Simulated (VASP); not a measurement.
Input of a VASP 6.6.1 run:

INCAR

```
SYSTEM = SiW3
PREC = Accurate ; ENCUT = 520
EDIFF = 1E-7 ; ISMEAR = 0
SIGMA = 0.15 ; LREAL = .False.
LASPH = .True. ; NELM = 80
ALGO = Fast ; ISIF = 2
LWAVE = .False. ; LCHARG = .True.
GGA = PE ; LELF = .True.
LVHAR = .True. ; NBANDS = 31
```

The input KPOINTS:

```
Automatic mesh
0
Gamma
  14 14 14
  0 0 0
```

File POSCAR:

```
SiW3
1.0
   -2.6037661906      2.6167850216      2.6167850216
    2.6037661906     -2.5907473596      2.5907473596
    2.6037661906      2.5907473596     -2.5907473596
Si W
1 3
Direct
    0.0000000000      0.0000000000      0.0000000000
    0.5000000000      0.5000000000      0.0000000000
    0.5000000000      0.0000000000      0.5000000000
    0.0000000000      0.5000000000      0.5000000000
```

Potentials or basis: VASP PAW PBE potentials, release 64 (Si, W_sv).

Command:

```bash
$ cat potpaw_PBE.64/Si/POTCAR potpaw_PBE.64/W_sv/POTCAR > POTCAR
$ mpirun -np 1 vasp_std > vasp.out
```

(1) Estimate the pressure.

(2) Estimate the band gap on the k mesh.

## Answers

(1) 0.4 GPa.

(2) zero (bands 23 and 24 overlap by 1.76 eV).

Caveat: the cell differs from its parent crystal (strain +0.0100 x Voigt [0, 0, 0, 1, 0, 0]); spin-orbit coupling is left out, which moves the levels of the heavy elements.

Cost: the PBE single point behind this (4 atoms in its input) took 8.6 min (wall time) on one MPI rank of Intel Xeon 6975P-C (Granite Rapids). The host was shared with other jobs.
